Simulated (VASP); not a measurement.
# GaC18 in VASP: single point with LDA

Aim: the single point of GaC18 with LDA.

Program: VASP 6.6.1. These are calculated values, not measurements. Logs are shortened: lines on timing, memory, paths and dates and some standing lists are left out, and cuts for length are marked.

### 1 The cell of the first run

The cell holds a slab with vacuum, 19 atoms: a = 7.398 Å, b = 7.398 Å, c = 12.000 Å, α = 90.00°, β = 90.00°, γ = 120.00°.

### 2 Single point, LDA, collinear spin, zero start

Contents of INCAR:

```
PREC = Accurate
ENCUT = 520
EDIFF = 1E-7
ISMEAR = 0
SIGMA = 0.02
LREAL = Auto
LASPH = T
NELM = 150
ALGO = Normal
ISIF = 2
LWAVE = F
LCHARG = F
ISPIN = 2
MAGMOM = 0 0 0 0 0 0 0 0 0 0 0 0 0 0 0 0 0 0 0
LORBIT = 11
GGA = CA
NBANDS = 62
```

Contents of KPOINTS:

```
regular mesh
0
Gamma
  2 2 1
```

Contents of POSCAR:

```
GaC18
1.0
    7.3980000000      0.0000000000      0.0000000000
   -3.6990000000      6.4068560000      0.0000000000
    0.0000000000      0.0000000000     12.0000000000
C Ga
18 1
Direct
   -0.0063021970     -0.0030634370      0.0826535833
    0.2155879754      0.1078820876      0.0829698333
   -0.0071544946      0.3306109892      0.0829684167
    0.2145482965      0.4406651250      0.0828735000
   -0.0071551350      0.6624099246      0.0829682500
    0.2145482042      0.7740582901      0.0828735000
    0.3256708372     -0.0037353735      0.0828835833
    0.5473873396      0.1079117433      0.0829701667
    0.3256713617      0.3295822475      0.0828839167
    0.5473873846      0.4396523037      0.0829705000
    0.3246070390      0.6623908825      0.0829631667
    0.5465470778      0.7733604439      0.0826535000
    0.6583637644     -0.0030164561      0.0826704167
    0.8819253793      0.1087247786      0.0826679167
    0.6590260540      0.3296014457      0.0828770000
    0.8812244693      0.4407000875      0.0828926667
    0.6583638109      0.6615556835      0.0826709167
    0.8819243424      0.7733755839      0.0826674167
    0.7702950548      0.8852332564      0.2564211667
```

Potentials or basis: VASP PAW LDA potentials, release 64 (C, Ga_d).

Run with:

```bash
cat potpaw_LDA.64/C/POTCAR potpaw_LDA.64/Ga_d/POTCAR > POTCAR
mpirun -np 1 vasp_std > vasp.out
```

OUTCAR:

```text
PREC = Accurate
   ENCUT = 520
   EDIFF = 1E-7
   ISMEAR = 0
   LREAL = Auto
   LASPH = T
   NELM = 150
   ISIF = 2
   ISPIN = 2
   LORBIT = 11
   GGA = CA

 ion  position               nearest neighbor table
   1  0.994  0.997  0.083-   2 1.42  14 1.43  18 1.43
   2  0.216  0.108  0.083-   9 1.42   7 1.42   1 1.42
   3  0.993  0.331  0.083-   4 1.42  16 1.42  14 1.42
   4  0.215  0.441  0.083-   3 1.42  11 1.42   9 1.42
   5  0.993  0.662  0.083-   6 1.42  16 1.42  18 1.42
   6  0.215  0.774  0.083-   5 1.42  11 1.42   7 1.42
[... 10 lines left out ...]
  17  0.658  0.662  0.083-  10 1.42  18 1.43  12 1.43
  18  0.882  0.773  0.083-   5 1.42  17 1.43   1 1.43
  19  0.770  0.885  0.256-

  LATTYP: Found a hexagonal cell.
 ALAT       =     7.3980000000
 C/A-ratio  =     1.6220600162

  Lattice vectors:

 A1 = (   7.3980000000,   0.0000000000,   0.0000000000)
 A2 = (  -3.6990000000,   6.4068560000,   0.0000000000)
 A3 = (   0.0000000000,   0.0000000000,  12.0000000000)

Analysis of symmetry for initial positions (statically):
=====================================================================
 Subroutine PRICEL returns:
 Original cell was already a primitive cell.

 Routine SETGRP: Setting up the symmetry group for a
 hexagonal supercell.

 Subroutine GETGRP returns: Found  2 space group operations
 (whereof  1 operations were pure point group operations)
 out of a pool of 24 trial point group operations.

The static configuration has the point symmetry C_1 .
 The point group associated with its full space group is C_1h.

Analysis of symmetry for dynamics (positions and initial velocities):
=====================================================================
 Subroutine PRICEL returns:
 Original cell was already a primitive cell.

 Routine SETGRP: Setting up the symmetry group for a
 hexagonal supercell.

 Subroutine GETGRP returns: Found  2 space group operations
 (whereof  1 operations were pure point group operations)
 out of a pool of 24 trial point group operations.

The dynamic configuration has the point symmetry C_1 .
 The point group associated with its full space group is C_1h.

Analysis of structural, dynamic, and magnetic symmetry:
=====================================================================
 Subroutine PRICEL returns:
 Original cell was already a primitive cell.

 Routine SETGRP: Setting up the symmetry group for a
 hexagonal supercell.

 Subroutine GETGRP returns: Found  2 space group operations
 (whereof  1 operations were pure point group operations)
 out of a pool of 24 trial point group operations.

The overall configuration has the point symmetry C_1 .
 The point group associated with its full space group is C_1h.

 Subroutine INISYM returns: Found  2 space group operations
 (whereof  1 operations are pure point group operations),
 and found     1 'primitive' translations

----------------------------------------------------------------------------------------

                                     Primitive cell

  volume of cell :     568.7750

  direct lattice vectors                    reciprocal lattice vectors
     7.398000000  0.000000000  0.000000000     0.135171668  0.078041398  0.000000000
    -3.699000000  6.406856000  0.000000000     0.000000000  0.156082796  0.000000000
     0.000000000  0.000000000 12.000000000     0.000000000  0.000000000  0.083333333

  length of vectors
     7.398000000  7.398000054 12.000000000     0.156082797  0.156082796  0.083333333

  position of ions in fractional coordinates (direct lattice)
     0.993697803  0.996936563  0.082653583
     0.215587975  0.107882088  0.082969833
     0.992845505  0.330610989  0.082968417
     0.214548296  0.440665125  0.082873500
     0.992844865  0.662409925  0.082968250
     0.214548204  0.774058290  0.082873500
[... 11 lines left out ...]
     0.881924342  0.773375584  0.082667417
     0.770295055  0.885233256  0.256421167

  ion indices of the primitive-cell ions
   primitive index   ion index
                 1           1
                 2           2
                 3           3
                 4           4
                 5           5
                 6           6
[... 11 lines left out ...]
                18          18
                19          19

----------------------------------------------------------------------------------------

 KPOINTS: regular mesh

Automatic generation of k-mesh.
 Grid dimensions read from file:
 generate k-points for:    2    2    1

 Generating k-lattice:

  Cartesian coordinates                     Fractional coordinates (reciprocal lattice)
     0.067585834  0.039020699  0.000000000     0.500000000  0.000000000  0.000000000
     0.000000000  0.078041398  0.000000000     0.000000000  0.500000000  0.000000000
     0.000000000  0.000000000  0.083333333     0.000000000  0.000000000  1.000000000

  Length of vectors
     0.078041399  0.078041398  0.083333333

  Shift w.r.t. Gamma in fractional coordinates (k-lattice)
     0.000000000  0.000000000  0.000000000

 Subroutine IBZKPT returns following result:
 ===========================================

 Found      3 irreducible k-points:

 Following reciprocal coordinates:
            Coordinates               Weight
  0.000000  0.000000  0.000000      1.000000
  0.500000  0.000000  0.000000      1.000000
  0.000000  0.500000  0.000000      2.000000
   k-points           NKPTS =      3   k-points in BZ     NKDIM =      3   number of bands    NBANDS=     62
   number of dos      NEDOS =    301   number of ions     NIONS =     19
   total plane-waves  NPLWV = 282240
   dimension x,y,z NGX =    56 NGY =   56 NGZ =   90
   dimension x,y,z NGXF=   112 NGYF=  112 NGZF=  180
   ions per type =              18   1
   NGX,Y,Z   is equivalent  to a cutoff of  12.58, 12.58, 12.47 a.u.
   NGXF,Y,Z  is equivalent  to a cutoff of  25.17, 25.17, 24.94 a.u.
 SYSTEM =  unknown system
   PREC   = accura    normal or accurate (medium, high low for compatibility)
   ISTART =      0    job   : 0-new  1-cont  2-samecut
   ICHARG =      2    charge: 1-file 2-atom 10-const
   ISPIN  =      2    spin polarized calculation?
   LNONCOLLINEAR =      F non collinear calculations
   LSORBIT =      F    spin-orbit coupling
   LASPH  =      T    aspherical Exc in radial PAW
   ENCUT  =  520.0 eV  38.22 Ry    6.18 a.u.  13.76 13.76 22.31*2*pi/ulx,y,z
   NELM   =    150;   NELMIN=  2; NELMDL= -5     # of ELM steps
   EDIFF  = 0.1E-06   stopping-criterion for ELM
   LREAL  =      T    real-space projection
   EDIFFG = 0.1E-05   stopping-criterion for IOM
   NSW    =      0    number of steps for IOM
   IBRION =     -1    ionic relax: 0-MD 1-quasi-New 2-CG
   NFREE  =      0    steps in history (QN), initial steepest desc. (CG)
   ISIF   =      2    stress and relaxation
   ISYM   =      2    0-nonsym 1-usesym 2-fastsym
   POTIM  = 0.5000    time-step for ionic-motion
   TEBEG  =    0.0;   TEEND  =   0.0 temperature during run
   PSTRESS=    0.0 pullay stress
   NELECT =      85.0000    total number of electrons
   NUPDOWN=      -1.0000    fix difference up-down
   EMIN   =  10.00;   EMAX   =-10.00  energy-range for DOS
   EFERMI =   0.00;   METHOD = LEGACY
   ISMEAR =     0;   SIGMA  =   0.02  broadening in eV -4-tet -1-fermi 0-gaus
   EFERMI_NEDOS =   21; number of points for ismear=-14 and -15
   IALGO  =     38    algorithm
   IMIX   =      4    mixing-type and parameters
     AMIX     =   0.40;   BMIX     =  1.00
     AMIX_MAG =   1.60;   BMIX_MAG =  1.00
  volume/ion in A,a.u.               =      29.94       202.01
  Fermi-wavevector in a.u.,A,eV,Ry     =   0.868762  1.641723 10.268969  0.754748
  Thomas-Fermi vector in A             =   1.987487
   LORBIT       =     11    0 simple, 1 ext, 2 COOP (PROOUT), +10 PAW based schemes
   GGA     = CA    functional components
   LHFCALC =     F    Hartree Fock is set to
   AEXX    =    0.0000 exact exchange contribution
   IVDW    =     0    specifies the selected vdW correction
   LEPSILON=     F    determine dielectric tensor
   LRPA    =     F    only Hartree local field effects (RPA)
 spin polarized calculation
 Gauss-broadening in eV      SIGMA  =   0.02
  energy-cutoff  :      520.00
  volume of cell :      568.78
 maximum number of plane-waves:     15363
 NGX is ok and might be reduce to    56

 number of electron      85.0000003 magnetization      -0.0000000

 number of electron      85.0000003 magnetization       0.0000000

 Free energy of the ion-electron system (eV)
  ---------------------------------------------------
  ext. energy  EPLUGINS =         0.00000000
  ---------------------------------------------------
  free energy    TOTEN  =      -183.44285046 eV

  energy without entropy =     -183.44285046  energy(sigma->0) =     -183.44285046

 E-fermi :  -1.2761     XC(G=0):  -4.2039

 val. band max:       -1.4491940667   @ k =   0.0000   0.0000   0.0000
 cond. band min:       0.0037895345   @ k =   0.5000   0.0000   0.0000
 fundamental gap:      1.4529836012
 Fermi energy:        -1.2760826789

 spin component 1

 k-point     1 :       0.0000    0.0000    0.0000
  band No.  band energies     occupation
      1     -20.7396      1.00000
      2     -18.4177      1.00000
      3     -18.2333      1.00000
      4     -18.2318      1.00000
      5     -17.9967      1.00000
      6     -17.9962      1.00000
[... 46 lines left out ...]
     53       3.4156      0.00000
     54       3.5491      0.00000

 k-point     2 :       0.5000    0.0000    0.0000
  band No.  band energies     occupation
      1     -20.2189      1.00000
      2     -19.9497      1.00000
      3     -18.7812      1.00000
      4     -18.7528      1.00000
      5     -16.9751      1.00000
      6     -16.9231      1.00000
[... 46 lines left out ...]
     53       3.8588      0.00000
     54       3.9386      0.00000

 k-point     3 :       0.0000    0.5000    0.0000
  band No.  band energies     occupation
      1     -20.2184      1.00000
      2     -19.9504      1.00000
      3     -18.7813      1.00000
      4     -18.7523      1.00000
      5     -16.9752      1.00000
      6     -16.9231      1.00000
[... 46 lines left out ...]
     53       3.8589      0.00000
     54       3.9385      0.00000
 Fermi energy:        -1.2760826789

 spin component 2

 k-point     1 :       0.0000    0.0000    0.0000
  band No.  band energies     occupation
      1     -20.7396      1.00000
      2     -18.4177      1.00000
      3     -18.2333      1.00000
      4     -18.2318      1.00000
      5     -17.9967      1.00000
      6     -17.9962      1.00000
[... 46 lines left out ...]
     53       3.4156      0.00000
     54       3.5491      0.00000

 k-point     2 :       0.5000    0.0000    0.0000
  band No.  band energies     occupation
      1     -20.2189      1.00000
      2     -19.9497      1.00000
      3     -18.7812      1.00000
      4     -18.7528      1.00000
      5     -16.9751      1.00000
      6     -16.9231      1.00000
[... 46 lines left out ...]
     53       3.8588      0.00000
     54       3.9386      0.00000

 k-point     3 :       0.0000    0.5000    0.0000
  band No.  band energies     occupation
      1     -20.2184      1.00000
      2     -19.9504      1.00000
      3     -18.7813      1.00000
      4     -18.7523      1.00000
      5     -16.9752      1.00000
      6     -16.9231      1.00000
[... 46 lines left out ...]
     53       3.8589      0.00000
     54       3.9385      0.00000
 [bands above 54 left out]

------------------------ aborting loop because EDIFF is reached ----------------------------------------

  FORCE on cell =-STRESS in cart. coord.  units (eV):
  Direction    XX          YY          ZZ          XY          YZ          ZX
  --------------------------------------------------------------------------------------
  -------------------------------------------------------------------------------------
  Total       -5.3879527     -5.3843420     -0.0651890     -0.0031271     -0.0011296     -0.0019565
  in kB      -15.1772757    -15.1671045     -0.1836303     -0.0088088     -0.0031820     -0.0055113
  external PRESSURE =     -10.1760035 kB  Pullay stress =       0.0000000 kB

 VOLUME and BASIS-vectors are now :
 -----------------------------------------------------------------------------
  energy-cutoff  :      520.00
  volume of cell :      568.78
      direct lattice vectors                 reciprocal lattice vectors
     7.398000000  0.000000000  0.000000000     0.135171668  0.078041398  0.000000000
    -3.699000000  6.406856000  0.000000000     0.000000000  0.156082796  0.000000000
     0.000000000  0.000000000 12.000000000     0.000000000  0.000000000  0.083333333

 POSITION                                       TOTAL-FORCE (eV/Angst)
 -----------------------------------------------------------------------------------
      3.66371      6.38723      0.99184         0.016522      0.009539     -0.002775
      1.19586      0.69119      0.99564         0.000161      0.000093     -0.000206
      6.12214      2.11818      0.99562        -0.003965      0.006620     -0.002080
     -0.04279      2.82328      0.99448        -0.004737      0.009413      0.002738
      4.89481      4.24396      0.99562         0.003751     -0.006744     -0.002080
     -1.27601      4.95928      0.99448         0.005783     -0.008809      0.002738
[... 11 lines left out ...]
      3.66376      4.95491      0.99201         0.001737     -0.009004     -0.007461
      2.42416      5.67156      3.07705         0.000385      0.000222      0.037305
 -----------------------------------------------------------------------------------
    total drift:                               -0.001345     -0.057177      0.021755

  FREE ENERGIE OF THE ION-ELECTRON SYSTEM (eV)
  ---------------------------------------------------
  free  energy   TOTEN  =      -183.4428504593 eV

  energy  without entropy=     -183.4428504593  energy(sigma->0) =     -183.44285046

 total charge

# of ion       s       p       d       tot
------------------------------------------
    1        0.851   1.791   0.000   2.642
    2        0.851   1.805   0.000   2.656
    3        0.851   1.805   0.000   2.656
    4        0.852   1.798   0.000   2.651
    5        0.851   1.805   0.000   2.656
    6        0.852   1.798   0.000   2.651
[... 11 lines left out ...]
   18        0.851   1.791   0.000   2.642
   19        1.224   0.277   9.954  11.455
--------------------------------------------------
tot         16.551  32.642   9.954  59.148

 magnetization (x)

# of ion       s       p       d       tot
------------------------------------------
    1       -0.000   0.000   0.000  -0.000
    2       -0.000  -0.000   0.000  -0.000
    3       -0.000  -0.000   0.000  -0.000
    4        0.000  -0.000   0.000   0.000
    5       -0.000  -0.000   0.000  -0.000
    6        0.000  -0.000   0.000   0.000
[... 11 lines left out ...]
   18        0.000   0.000   0.000   0.000
   19        0.000   0.000   0.000   0.000
--------------------------------------------------
tot          0.000  -0.000   0.000  -0.000
```

Run time: 5.8 min. Hardware: 1 thread of Intel Xeon 6975P-C (Granite Rapids), shared host; peak memory 0.55 GiB.

Results:

- Free energy: -183.4429 eV
- Largest force: 0.037 eV/Å
- Net moment: 0.00 μB per cell
- Valence electrons inside the program's atomic spheres: C 2.64, 2.66, 2.65 (each value once); Ga 11.46

Forces on the atoms (eV/Å):
```
C    0.017  0.010 -0.003
C    0.000  0.000  0.000
C   -0.004  0.007 -0.002
C   -0.005  0.009  0.003
C    0.004 -0.007 -0.002
C    0.006 -0.009  0.003
C    0.001 -0.002  0.000
C    0.005 -0.007 -0.001
C   -0.001  0.002  0.000
C   -0.004  0.008 -0.001
C    0.007  0.004 -0.001
C   -0.011 -0.007 -0.002
C   -0.012 -0.008 -0.006
C   -0.007  0.006 -0.007
C    0.010  0.006 -0.003
C    0.005  0.003 -0.001
C   -0.012 -0.006 -0.006
C    0.002 -0.009 -0.007
Ga   0.000  0.000  0.037
```

Levels at points of the mesh, in eV from the Fermi level:
Spin up:
```csv
k point,band 40,band 41,band 42,band 43,band 44,band 45
"(0.00, 0.00, 0.00)",-3.09,-0.37,-0.37,-0.17,-0.17,2.30
"(0.50, 0.00, 0.00)",-2.77,-2.58,-2.46,1.28,1.78,1.80
"(0.00, 0.50, 0.00)",-2.77,-2.58,-2.46,1.28,1.78,1.80
```
Spin down:
| k point | band 39 | band 40 | band 41 | band 42 | band 43 | band 44 | band 45 | band 46 |
| --- | --- | --- | --- | --- | --- | --- | --- | --- |
| (0.00, 0.00, 0.00) | -3.09 | -3.09 | -0.37 | -0.37 | -0.17 | -0.17 | 2.30 | 2.30 |
| (0.50, 0.00, 0.00) | -3.03 | -2.77 | -2.58 | -2.46 | 1.28 | 1.78 | 1.80 | 1.95 |
| (0.00, 0.50, 0.00) | -3.02 | -2.77 | -2.58 | -2.46 | 1.28 | 1.78 | 1.80 | 1.95 |

Caveat: the k points lie up to 0.49 Å⁻¹ apart; there is no dipole correction, which matters where the two faces differ; no moment was typed at the start, so none could form.
